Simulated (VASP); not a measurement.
Wanted: the native input for a VASP 6.6.1 run.

| Property | Result |
| --- | --- |
| Task | single point |
| Functional | PBEsol |
| Potentials or basis | VASP PAW PBE potentials, release 64 (W_sv, Li_sv) |
| Cutoff | 520 eV |
| k mesh | 2 × 2 × 2 |
| Occupations | fermi-dirac, width 0.15 eV |
| Spin | no spin polarisation |
| Dipole correction | no |
| Further INCAR settings | LREAL = Auto; ALGO = Normal; EDIFF = 1e-07; NBANDS = 128 |

The structure of LiW16 (a cell with a defect) lies in POSCAR:

```
LiW16
1.0
    6.3200000000      0.0000000000      0.0000000000
    0.0000000000      6.3200000000      0.0000000000
    0.0000000000      0.0000000000      6.3200000000
W Li
16 1
Direct
    0.0045886076      0.0100316456      0.0052848101
    0.4886708861     -0.0079588608      0.0080537975
   -0.0092088608      0.5005379747      0.0063924051
    0.0406329114      0.0579746835      0.4831329114
    0.2806012658      0.2551265823      0.2549208861
    0.5018670886      0.4808227848      0.0048734177
    0.5179905063      0.0003481013      0.4833860759
    0.7389082278      0.2251107595      0.2285917722
    0.0341772152      0.4557278481      0.4419303797
    0.2507436709      0.7551582278      0.2362974684
    0.2663449367      0.2502531646      0.7739240506
    0.5290506329      0.4883702532      0.5180221519
    0.7168829114      0.7449050633      0.1995253165
    0.7805696203      0.2543987342      0.7855696203
    0.2640981013      0.7465348101      0.7531487342
    0.7572468354      0.7792088608      0.7669145570
   -0.0797784810      0.7536075949      0.4601582278
```

The input as run:

INCAR

```
SYSTEM = LiW16
PREC     = Accurate       ! precision mode
ENCUT    = 520            ! plane-wave cutoff, eV
EDIFF    = 1E-7           ! SCF threshold, eV
ISMEAR   = -1             ! smearing method
SIGMA    = 0.15           ! smearing width, eV
LREAL    = Auto         
LASPH    = .True.         ! aspherical terms in the spheres
NELM     = 100            ! most SCF steps
ALGO     = Normal         ! electronic algorithm
ISIF     = 2              ! what is computed and relaxed
LWAVE    = .False.        ! write WAVECAR
LCHARG   = .False.        ! write CHGCAR
GGA      = PS             ! functional
NBANDS   = 128            ! bands
```

KPOINTS

```
Automatic mesh
0
Gamma
  2 2 2
  0 0 0
```

Potentials or basis: VASP PAW PBE potentials, release 64 (W_sv, Li_sv).

Run with:

```bash
$ cat potpaw_PBE.64/W_sv/POTCAR potpaw_PBE.64/Li_sv/POTCAR > POTCAR
$ mpirun -np 1 vasp_std > vasp.out
```

Results of the run:

```yaml
Largest_force: 5.028 eV/Å
Band_gap_on_the_k_mesh: zero (an odd number of electrons rules out a gap without spin polarisation)
```

Caveat: the k points lie up to 0.50 Å⁻¹ apart, too coarse for converged energies and pressures of a metal; the PAW data sets were made with another functional, which shifts forces and pressure a little; spin-orbit coupling is left out, which moves the levels of the heavy elements.

Wall time 17 min on 1 thread of Intel Xeon 8481C, with other jobs on the host, peak memory 0.43 GiB.
